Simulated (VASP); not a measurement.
# TaS2 in VASP: single point with PBE

Aim: the single point of TaS2 with PBE.

All numbers are computed with VASP 6.6.1; they aren't measurements. Logs are shortened: lines on timing, memory, paths and dates and some standing lists are left out, and cuts for length are marked.

## (1) The cell of the first run

The cell holds a slab with vacuum, 3 atoms: a = 3.338 Å, b = 3.338 Å, c = 18.101 Å, α = 90.00°, β = 90.00°, γ = 120.00°.

## (2) Single point, PBE

File INCAR:

```
SYSTEM = TaS2
PREC = Accurate
ENCUT = 400
EDIFF = 1E-6
ISMEAR = -1
SIGMA = 0.02
LREAL = .False.
LASPH = .True.
NELM = 120
ALGO = Normal
ISIF = 2
LWAVE = .False.
LCHARG = .False.
GGA = PE
NBANDS = 18
GGA_COMPAT = .False.
NELMDL = -8
```

File KPOINTS:

```
Automatic mesh
0
Gamma
  11 11 1
  0 0 0
```

File POSCAR:

```
TaS2
1.0
    3.3376260316      0.0000000000      0.0000000000
   -1.6688130158      2.8904689317      0.0000000000
    0.0000000000      0.0000000000     18.1014127913
Ta S
1 2
Direct
    0.3303370000      0.6639640000      0.4999380000
    0.0137740000      0.0084760000      0.5862470000
   -0.0025480000     -0.0147200000      0.4140650000
```

Potentials or basis: VASP PAW PBE potentials, release 64 (Ta_pv, S).

Started as:

```console
$ cat potpaw_PBE.64/Ta_pv/POTCAR potpaw_PBE.64/S/POTCAR > POTCAR
$ mpirun -np 1 vasp_std > vasp.out
```

OUTCAR:

```text
SYSTEM = TaS2
   PREC = Accurate
   ENCUT = 400
   EDIFF = 1E-6
   ISMEAR = -1
   LREAL = .False.
   LASPH = .True.
   NELM = 120
   ISIF = 2
   GGA = PE
   NELMDL = -8

 ion  position               nearest neighbor table
   1  0.330  0.664  0.500-   3 2.45   2 2.46   2 2.47   3 2.48   3 2.50   2 2.52
   2  0.014  0.008  0.586-   1 2.46   1 2.47   1 2.52
   3  0.997  0.985  0.414-   1 2.45   1 2.48   1 2.50

  LATTYP: Found a hexagonal cell.
 ALAT       =     3.3376260316
 C/A-ratio  =     5.4234394806

  Lattice vectors:

 A1 = (   3.3376260316,   0.0000000000,   0.0000000000)
 A2 = (  -1.6688130158,   2.8904689317,   0.0000000000)
 A3 = (   0.0000000000,   0.0000000000,  18.1014127913)

Analysis of symmetry for initial positions (statically):
=====================================================================
 Subroutine PRICEL returns:
 Original cell was already a primitive cell.

 Routine SETGRP: Setting up the symmetry group for a
 hexagonal supercell.

 Subroutine GETGRP returns: Found  1 space group operations
 (whereof  1 operations were pure point group operations)
 out of a pool of 24 trial point group operations.

The static configuration has the point symmetry C_1 .

Analysis of symmetry for dynamics (positions and initial velocities):
=====================================================================
 Subroutine PRICEL returns:
 Original cell was already a primitive cell.

 Routine SETGRP: Setting up the symmetry group for a
 hexagonal supercell.

 Subroutine GETGRP returns: Found  1 space group operations
 (whereof  1 operations were pure point group operations)
 out of a pool of 24 trial point group operations.

The dynamic configuration has the point symmetry C_1 .

 Subroutine INISYM returns: Found  1 space group operations
 (whereof  1 operations are pure point group operations),
 and found     1 'primitive' translations

----------------------------------------------------------------------------------------

                                     Primitive cell

  volume of cell :     174.6298

  direct lattice vectors                    reciprocal lattice vectors
     3.337626032  0.000000000  0.000000000     0.299614154  0.172982312  0.000000000
[... 84 lines left out ...]
   LSORBIT =      F    spin-orbit coupling
   LASPH  =      T    aspherical Exc in radial PAW
   ENCUT  =  400.0 eV  29.40 Ry    5.42 a.u.   5.44  5.44 29.52*2*pi/ulx,y,z
   NELM   =    120;   NELMIN=  2; NELMDL= -8     # of ELM steps
   EDIFF  = 0.1E-05   stopping-criterion for ELM
   LREAL  =      F    real-space projection
   EDIFFG = 0.1E-04   stopping-criterion for IOM
   NSW    =      0    number of steps for IOM
   IBRION =     -1    ionic relax: 0-MD 1-quasi-New 2-CG
   NFREE  =      0    steps in history (QN), initial steepest desc. (CG)
   ISIF   =      2    stress and relaxation
   ISYM   =      2    0-nonsym 1-usesym 2-fastsym
   POTIM  = 0.5000    time-step for ionic-motion
   TEBEG  =    0.0;   TEEND  =   0.0 temperature during run
   PSTRESS=    0.0 pullay stress
   NELECT =      23.0000    total number of electrons
   NUPDOWN=      -1.0000    fix difference up-down
   EMIN   =  10.00;   EMAX   =-10.00  energy-range for DOS
   EFERMI =   0.00;   METHOD = LEGACY
   ISMEAR =    -1;   SIGMA  =   0.02  broadening in eV -4-tet -1-fermi 0-gaus
   EFERMI_NEDOS =   21; number of points for ismear=-14 and -15
   IALGO  =     38    algorithm
   IMIX   =      4    mixing-type and parameters
     AMIX     =   0.40;   BMIX     =  1.00
     AMIX_MAG =   1.60;   BMIX_MAG =  1.00
  volume/ion in A,a.u.               =      58.21       392.82
  Fermi-wavevector in a.u.,A,eV,Ry     =   0.832935  1.574020  9.439468  0.693781
  Thomas-Fermi vector in A             =   1.946075
   LORBIT       =      0    0 simple, 1 ext, 2 COOP (PROOUT), +10 PAW based schemes
   GGA     = PE    functional components
   LHFCALC =     F    Hartree Fock is set to
   AEXX    =    0.0000 exact exchange contribution
   IVDW    =     0    specifies the selected vdW correction
   LEPSILON=     F    determine dielectric tensor
   LRPA    =     F    only Hartree local field effects (RPA)
 non-spin polarized calculation
  energy-cutoff  :      400.00
  volume of cell :      174.63
 maximum number of plane-waves:      3239
 NGX is ok and might be reduce to    24
   NGX = 11   NGY = 11   NGZ = 59

 number of electron      22.9999998 magnetization

 Free energy of the ion-electron system (eV)
  ---------------------------------------------------
  ext. energy  EPLUGINS =         0.00000000
  ---------------------------------------------------
  free energy    TOTEN  =       -23.20539676 eV

  energy without entropy =      -23.20178495  energy(sigma->0) =      -23.20359086

 E-fermi :  -2.4002     XC(G=0):  -4.0367

 val. band max:       -2.4037842853   @ k =   0.1818   0.2727   0.0000
 cond. band min:      -2.3966093593   @ k =   0.2727   0.1818   0.0000
 fundamental gap:      0.0071749260
 Fermi energy:        -2.4001624602

 k-point     1 :       0.0000    0.0000    0.0000
  band No.  band energies     occupation
      1     -36.9389      2.00000
      2     -36.8341      2.00000
      3     -36.8174      2.00000
      4     -16.3966      2.00000
      5     -14.8299      2.00000
      6      -7.9470      2.00000
[... 481 lines left out ...]
      5     -14.6102      2.00000
      6      -7.1512      2.00000
[... 10 lines left out ...]
     17       4.0230      0.00000
     18       4.2878      0.00000

 [... further k-points ...]

------------------------ aborting loop because EDIFF is reached ----------------------------------------

  FORCE on cell =-STRESS in cart. coord.  units (eV):
  Direction    XX          YY          ZZ          XY          YZ          ZX
  --------------------------------------------------------------------------------------
  -------------------------------------------------------------------------------------
  Total        0.1987173      0.2407659      0.3148750     -0.1265244     -0.5914654     -0.0993695
  in kB        1.8231723      2.2089565      2.8888855     -1.1608239     -5.4265211     -0.9116862
  external PRESSURE =       2.3070048 kB  Pullay stress =       0.0000000 kB

 VOLUME and BASIS-vectors are now :
 -----------------------------------------------------------------------------
  energy-cutoff  :      400.00
  volume of cell :      174.63
      direct lattice vectors                 reciprocal lattice vectors
     3.337626032  0.000000000  0.000000000     0.299614154  0.172982312  0.000000000
    -1.668813016  2.890468932  0.000000000     0.000000000  0.345964625  0.000000000
     0.000000000  0.000000000 18.101412791     0.000000000  0.000000000  0.055244307

 POSITION                                       TOTAL-FORCE (eV/Angst)
 -----------------------------------------------------------------------------------
     -0.00549      1.91917      9.04958         0.413121     -0.009470      0.084502
      0.03183      0.02450     10.61190        -0.237885     -0.185256      0.066977
      1.68487      2.84792      7.49516        -0.175236      0.194726     -0.151479
 -----------------------------------------------------------------------------------
    total drift:                               -0.000114     -0.000006      0.000004

  FREE ENERGIE OF THE ION-ELECTRON SYSTEM (eV)
  ---------------------------------------------------
  free  energy   TOTEN  =       -23.2053967643 eV

  energy  without entropy=      -23.2017849500  energy(sigma->0) =      -23.20359086
```

Run time: 4.6 min. Hardware: 1 thread of Intel Xeon (Emerald Rapids), shared host; peak memory 0.31 GiB.

What came out:

| Quantity | Value |
| --- | --- |
| Free energy | -23.2054 eV |
| Largest force | 0.422 eV/Å |
| Band gap on the k mesh | zero (an odd number of electrons rules out a gap without spin polarisation) |

Forces in eV/Å, atoms in the order of the input:
```
Ta   0.413 -0.009  0.085
S   -0.238 -0.185  0.067
S   -0.175  0.195 -0.151
```

Levels at points of the mesh, in eV from the Fermi level:
```tsv
k point	band 8	band 9	band 10	band 11	band 12	band 13	band 14	band 15	band 16	band 17
(0.00, 0.00, 0.00)	-2.41	-1.51	-1.42	-1.18	1.06	3.08	3.33	3.35	3.49	4.65
```

Caveat: there is no dipole correction, which matters where the two faces differ; spin-orbit coupling is left out, which moves the levels of the heavy elements; an odd number of electrons without spin polarisation forces a metal; a magnetic or distorted state may lie lower.
